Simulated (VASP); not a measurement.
# ZnCd2Te3 (P-6m2) in VASP: single point with PBE

Aim: the single point of ZnCd2Te3 with PBE.

All numbers are computed with VASP 6.6.1; they aren't measurements. Logs are shortened: lines on timing, memory, paths and dates and some standing lists are left out, and cuts for length are marked.

## Step 1: The cell of the first run

Symmetry: P-6m2, No. 187, hexagonal system. The conventional cell has a = 5.044 Å, b = 5.044 Å, c = 8.119 Å, α = 90.00°, β = 90.00°, γ = 120.00°. Within 3.8 Å of Zn (site symmetry -6m2) lie 3 Te at 2.91 Å and 6 Cd at 3.53 Å. Within 4.6 Å of Cd (site symmetry 3m) lie 3 Zn at 3.53 Å and 9 Te at 3.53 to 3.56 Å and 2 Cd at 4.01 to 4.11 Å. Te (site symmetry -6m2) has 3 Te at 2.91 Å and 6 Cd at 3.56 Å within 3.8 Å. Within 3.8 Å of Te (site symmetry -6m2) lie 3 Zn at 2.91 Å and 6 Cd at 3.53 Å. Te (site symmetry -6m2) has 3 Te at 2.91 Å and 6 Cd at 3.56 Å within 3.8 Å.

The cell was generated, and may not be a known phase.

## Step 2: Single point, PBE

Contents of INCAR:

```
PREC     = Accurate       # precision mode
ENCUT    = 500            # plane-wave cutoff, eV
EDIFF    = 1E-6           # SCF threshold, eV
ISMEAR   = 0              # smearing method
SIGMA    = 0.2            # smearing width, eV
LREAL    = F              # projectors in reciprocal space
LASPH    = T              # aspherical terms in the spheres
NELM     = 120            # most SCF steps
ALGO     = Normal         # electronic algorithm
ISIF     = 2              # what is computed and relaxed
LWAVE    = F              # write WAVECAR
LCHARG   = F              # write CHGCAR
GGA      = PE             # functional
NBANDS   = 36             # bands
GGA_COMPAT= F
```

Contents of KPOINTS:

```
Automatic mesh
0
Gamma
  4 4 2
```

Contents of POSCAR:

```
ZnCd2Te3
1.0
    5.0436209121     -0.0000000032      0.0000000000
   -2.5218104533      4.3679038385      0.0000000000
    0.0000000000      0.0000000000      8.1188691756
Zn Cd Te
1 2 3
Direct
    0.6666666667      0.3333333333      0.0000000000
    0.3333333333      0.6666666667      0.2466825269
    0.3333333333      0.6666666667      0.7533174731
    0.6666666667      0.3333333333      0.5000000000
    0.0000000000      0.0000000000      0.0000000000
    0.0000000000      0.0000000000      0.5000000000
```

Potentials or basis: VASP PAW PBE potentials, release 64 (Zn, Cd, Te).

On the command line:

```sh
$ cat potpaw_PBE.64/Zn/POTCAR potpaw_PBE.64/Cd/POTCAR potpaw_PBE.64/Te/POTCAR > POTCAR
$ mpirun -np 1 vasp_std > vasp.out
```

OUTCAR:

```text
PREC = Accurate
   ENCUT = 500
   EDIFF = 1E-6
   ISMEAR = 0
   LREAL = F
   LASPH = T
   NELM = 120
   ISIF = 2
   GGA = PE

 ion  position               nearest neighbor table
   1  0.667  0.333  0.000-   5 2.91   5 2.91   5 2.91
   2  0.333  0.667  0.247-   5 3.53   5 3.53   5 3.53   4 3.56   4 3.56   6 3.56   6 3.56   6 3.56
                             4 3.56
   3  0.333  0.667  0.753-   5 3.53   5 3.53   5 3.53   4 3.56   4 3.56   6 3.56   6 3.56   6 3.56
                             4 3.56
   4  0.667  0.333  0.500-   6 2.91   6 2.91   6 2.91   3 3.56   2 3.56   3 3.56   2 3.56   2 3.56
                             3 3.56
   5  0.000  0.000  0.000-   1 2.91   1 2.91   1 2.91   3 3.53   2 3.53   2 3.53   3 3.53   2 3.53
                             3 3.53
   6  0.000  0.000  0.500-   4 2.91   4 2.91   4 2.91   2 3.56   3 3.56   2 3.56   3 3.56   2 3.56
                             3 3.56

  LATTYP: Found a hexagonal cell.
 ALAT       =     5.0436209121
 C/A-ratio  =     1.6097302547

  Lattice vectors:

 A1 = (   5.0436209121,  -0.0000000032,   0.0000000000)
 A2 = (  -2.5218104533,   4.3679038385,   0.0000000000)
 A3 = (   0.0000000000,   0.0000000000,   8.1188691756)

Analysis of symmetry for initial positions (statically):
=====================================================================
 Subroutine PRICEL returns:
 Original cell was already a primitive cell.

 Routine SETGRP: Setting up the symmetry group for a
 hexagonal supercell.

 Subroutine GETGRP returns: Found 12 space group operations
 (whereof 12 operations were pure point group operations)
 out of a pool of 24 trial point group operations.

The static configuration has the point symmetry D_3h.

Analysis of symmetry for dynamics (positions and initial velocities):
=====================================================================
 Subroutine PRICEL returns:
 Original cell was already a primitive cell.

 Routine SETGRP: Setting up the symmetry group for a
 hexagonal supercell.

 Subroutine GETGRP returns: Found 12 space group operations
 (whereof 12 operations were pure point group operations)
 out of a pool of 24 trial point group operations.

The dynamic configuration has the point symmetry D_3h.

 Subroutine INISYM returns: Found 12 space group operations
 (whereof 12 operations are pure point group operations),
 and found     1 'primitive' translations

----------------------------------------------------------------------------------------

                                     Primitive cell

  volume of cell :     178.8591

  direct lattice vectors                    reciprocal lattice vectors
     5.043620912 -0.000000003  0.000000000     0.198270254  0.114471384  0.000000000
    -2.521810453  4.367903839  0.000000000     0.000000000  0.228942769  0.000000000
     0.000000000  0.000000000  8.118869176     0.000000000  0.000000000  0.123169862

  length of vectors
     5.043620912  5.043620912  8.118869176     0.228942769  0.228942769  0.123169862

  position of ions in fractional coordinates (direct lattice)
     0.666666667  0.333333333  0.000000000
     0.333333333  0.666666667  0.246682527
     0.333333333  0.666666667  0.753317473
     0.666666667  0.333333333  0.500000000
     0.000000000  0.000000000  0.000000000
     0.000000000  0.000000000  0.500000000

  ion indices of the primitive-cell ions
   primitive index   ion index
                 1           1
                 2           2
                 3           3
                 4           4
                 5           5
                 6           6

----------------------------------------------------------------------------------------

 KPOINTS: Automatic mesh

Automatic generation of k-mesh.
 Grid dimensions read from file:
 generate k-points for:    4    4    2

 Generating k-lattice:

  Cartesian coordinates                     Fractional coordinates (reciprocal lattice)
     0.049567564  0.028617846  0.000000000     0.250000000  0.000000000  0.000000000
     0.000000000  0.057235692  0.000000000     0.000000000  0.250000000  0.000000000
     0.000000000  0.000000000  0.061584931     0.000000000  0.000000000  0.500000000

  Length of vectors
     0.057235692  0.057235692  0.061584931

  Shift w.r.t. Gamma in fractional coordinates (k-lattice)
     0.000000000  0.000000000  0.000000000

 Subroutine IBZKPT returns following result:
 ===========================================

 Found      8 irreducible k-points:

 Following reciprocal coordinates:
            Coordinates               Weight
  0.000000  0.000000  0.000000      1.000000
  0.250000  0.000000  0.000000      6.000000
  0.500000  0.000000  0.000000      3.000000
  0.250000  0.250000  0.000000      6.000000
  0.000000  0.000000  0.500000      1.000000
  0.250000  0.000000  0.500000      6.000000
  0.500000  0.000000  0.500000      3.000000
  0.250000  0.250000  0.500000      6.000000
   k-points           NKPTS =      8   k-points in BZ     NKDIM =      8   number of bands    NBANDS=     36
   number of dos      NEDOS =    301   number of ions     NIONS =      6
   total plane-waves  NPLWV =  96000
   dimension x,y,z NGX =    40 NGY =   40 NGZ =   60
   dimension x,y,z NGXF=    80 NGYF=   80 NGZF=  120
   ions per type =               1   2   3
   NGX,Y,Z   is equivalent  to a cutoff of  13.18, 13.18, 12.29 a.u.
   NGXF,Y,Z  is equivalent  to a cutoff of  26.37, 26.37, 24.57 a.u.
 SYSTEM =  unknown system
   PREC   = accura    normal or accurate (medium, high low for compatibility)
   ISTART =      0    job   : 0-new  1-cont  2-samecut
   ICHARG =      2    charge: 1-file 2-atom 10-const
   ISPIN  =      1    spin polarized calculation?
   LNONCOLLINEAR =      F non collinear calculations
   LSORBIT =      F    spin-orbit coupling
   LASPH  =      T    aspherical Exc in radial PAW
   ENCUT  =  500.0 eV  36.75 Ry    6.06 a.u.   9.20  9.20 14.80*2*pi/ulx,y,z
   NELM   =    120;   NELMIN=  2; NELMDL= -5     # of ELM steps
   EDIFF  = 0.1E-05   stopping-criterion for ELM
   LREAL  =      F    real-space projection
   EDIFFG = 0.1E-04   stopping-criterion for IOM
   NSW    =      0    number of steps for IOM
   IBRION =     -1    ionic relax: 0-MD 1-quasi-New 2-CG
   NFREE  =      0    steps in history (QN), initial steepest desc. (CG)
   ISIF   =      2    stress and relaxation
   ISYM   =      2    0-nonsym 1-usesym 2-fastsym
   POTIM  = 0.5000    time-step for ionic-motion
   TEBEG  =    0.0;   TEEND  =   0.0 temperature during run
   PSTRESS=    0.0 pullay stress
   NELECT =      54.0000    total number of electrons
   NUPDOWN=      -1.0000    fix difference up-down
   EMIN   =  10.00;   EMAX   =-10.00  energy-range for DOS
   EFERMI =   0.00;   METHOD = LEGACY
   ISMEAR =     0;   SIGMA  =   0.20  broadening in eV -4-tet -1-fermi 0-gaus
   EFERMI_NEDOS =   21; number of points for ismear=-14 and -15
   IALGO  =     38    algorithm
   IMIX   =      4    mixing-type and parameters
     AMIX     =   0.40;   BMIX     =  1.00
     AMIX_MAG =   1.60;   BMIX_MAG =  1.00
  volume/ion in A,a.u.               =      29.81       201.17
  Fermi-wavevector in a.u.,A,eV,Ry     =   1.098253  2.075397 16.410799  1.206160
  Thomas-Fermi vector in A             =   2.234627
   LORBIT       =      0    0 simple, 1 ext, 2 COOP (PROOUT), +10 PAW based schemes
   GGA     = PE    functional components
   LHFCALC =     F    Hartree Fock is set to
   AEXX    =    0.0000 exact exchange contribution
   IVDW    =     0    specifies the selected vdW correction
   LEPSILON=     F    determine dielectric tensor
   LRPA    =     F    only Hartree local field effects (RPA)
 non-spin polarized calculation
 Gauss-broadening in eV      SIGMA  =   0.20
  energy-cutoff  :      500.00
  volume of cell :      178.86
 maximum number of plane-waves:      4571
 NGX is ok and might be reduce to    40

 number of electron      54.0000017 magnetization

 Free energy of the ion-electron system (eV)
  ---------------------------------------------------
  ext. energy  EPLUGINS =         0.00000000
  ---------------------------------------------------
  free energy    TOTEN  =       -11.02181207 eV

  energy without entropy =      -10.99753286  energy(sigma->0) =      -11.00967247

 E-fermi :   3.8149     XC(G=0):  -9.3956

 val. band max:        3.6710625296   @ k =   0.2500   0.2500   0.5000
 cond. band min:       3.9623995370   @ k =   0.0000   0.0000   0.0000
 fundamental gap:      0.2913370074
 Fermi energy:         3.8148572143

 k-point     1 :       0.0000    0.0000    0.0000
  band No.  band energies     occupation
      1      -9.4862      2.00000
      2      -7.4042      2.00000
      3      -4.7583      2.00000
      4      -4.3804      2.00000
      5      -4.3804      2.00000
      6      -4.3737      2.00000
[... 28 lines left out ...]
     35       7.7159      0.00000
     36       8.1961      0.00000

 k-point     2 :       0.2500    0.0000    0.0000
  band No.  band energies     occupation
      1      -9.1130      2.00000
      2      -7.2803      2.00000
      3      -5.9312      2.00000
      4      -4.3967      2.00000
      5      -4.3709      2.00000
      6      -4.3263      2.00000
[... 28 lines left out ...]
     35       8.5034      0.00000
     36       9.5271      0.00000

 k-point     3 :       0.5000    0.0000    0.0000
  band No.  band energies     occupation
      1      -8.4228      2.00000
      2      -7.2767      2.00000
      3      -7.0087      2.00000
      4      -4.4130      2.00000
      5      -4.3690      2.00000
      6      -4.3307      2.00000
[... 28 lines left out ...]
     35       8.5695      0.00000
     36       9.6192      0.00000
[... 118 lines left out ...]
 k-point     7 :       0.5000    0.0000    0.5000
  band No.  band energies     occupation
      1      -8.4153      2.00000
      2      -7.1549      2.00000
      3      -7.1537      2.00000
      4      -4.3659      2.00000
      5      -4.3545      2.00000
      6      -4.3380      2.00000
[... 28 lines left out ...]
     35       8.0693      0.00000
     36       9.4851      0.00000

 k-point     8 :       0.2500    0.2500    0.5000
  band No.  band energies     occupation
      1      -8.4348      2.00000
      2      -7.1554      2.00000
      3      -7.1077      2.00000
      4      -4.3662      2.00000
      5      -4.3314      2.00000
      6      -4.3272      2.00000
[... 28 lines left out ...]
     35       9.0427      0.00000
     36       9.3265      0.00000

------------------------ aborting loop because EDIFF is reached ----------------------------------------

  FORCE on cell =-STRESS in cart. coord.  units (eV):
  Direction    XX          YY          ZZ          XY          YZ          ZX
  --------------------------------------------------------------------------------------
  -------------------------------------------------------------------------------------
  Total       -0.5995905     -0.5995905     -0.2440454      0.0000000      0.0000000      0.0000000
  in kB       -5.3709888     -5.3709888     -2.1861003      0.0000000      0.0000000      0.0000000
  external PRESSURE =      -4.3093593 kB  Pullay stress =       0.0000000 kB

 VOLUME and BASIS-vectors are now :
 -----------------------------------------------------------------------------
  energy-cutoff  :      500.00
  volume of cell :      178.86
      direct lattice vectors                 reciprocal lattice vectors
     5.043620912 -0.000000003  0.000000000     0.198270254  0.114471384  0.000000000
    -2.521810453  4.367903839  0.000000000     0.000000000  0.228942769  0.000000000
     0.000000000  0.000000000  8.118869176     0.000000000  0.000000000  0.123169862

 POSITION                                       TOTAL-FORCE (eV/Angst)
 -----------------------------------------------------------------------------------
      2.52181      1.45597      0.00000        -0.000000      0.000000      0.000000
      0.00000      2.91194      2.00278         0.000000     -0.000000     -0.062549
      0.00000      2.91194      6.11609         0.000000     -0.000000      0.062549
      2.52181      1.45597      4.05943         0.000000      0.000000      0.000000
      0.00000      0.00000      0.00000         0.000000      0.000000      0.000000
      0.00000      0.00000      4.05943         0.000000      0.000000      0.000000
 -----------------------------------------------------------------------------------
    total drift:                               -0.000001      0.000000     -0.000000

  FREE ENERGIE OF THE ION-ELECTRON SYSTEM (eV)
  ---------------------------------------------------
  free  energy   TOTEN  =       -11.0218120697 eV

  energy  without entropy=      -10.9975328618  energy(sigma->0) =      -11.00967247
```

Wall time 76 s (1 thread of Intel Xeon 8481C, shared host); peak memory 0.31 GiB.

Results:

```yaml
Free_energy: -11.0218 eV
Pressure: -0.4 GPa
Largest_force: 0.063 eV/Å
Band_gap_on_the_k_mesh: zero (bands 27 and 28 overlap by 0.14 eV)
```

Forces in eV/Å, atoms in the order of the input:
```
Zn   0.000  0.000  0.000
Cd   0.000  0.000 -0.063
Cd   0.000  0.000  0.063
Te   0.000  0.000  0.000
Te   0.000  0.000  0.000
Te   0.000  0.000  0.000
```

Levels at points of the mesh, in eV from the Fermi level:
```csv
k point,band 24,band 25,band 26,band 27,band 28,band 29,band 30,band 31
"(0.00, 0.00, 0.00)",-1.85,-1.68,-0.69,-0.69,-0.29,0.15,1.82,2.56
"(0.50, 0.00, 0.00)",-2.56,-1.10,-0.57,-0.21,1.28,1.60,2.37,2.46
"(0.00, 0.00, 0.50)",-1.84,-1.84,-0.67,-0.67,0.17,0.26,1.29,2.01
"(0.50, 0.00, 0.50)",-2.05,-1.97,-1.14,-0.34,1.29,1.72,2.26,2.37
```

Caveat: the k points lie up to 0.39 Å⁻¹ apart; semilocal functionals underestimate gaps, and a narrow one can read as zero; spin-orbit coupling is left out, which moves the levels of the heavy elements.

The gap in the log of VASP goes by the Fermi energy; the results here count the filled bands.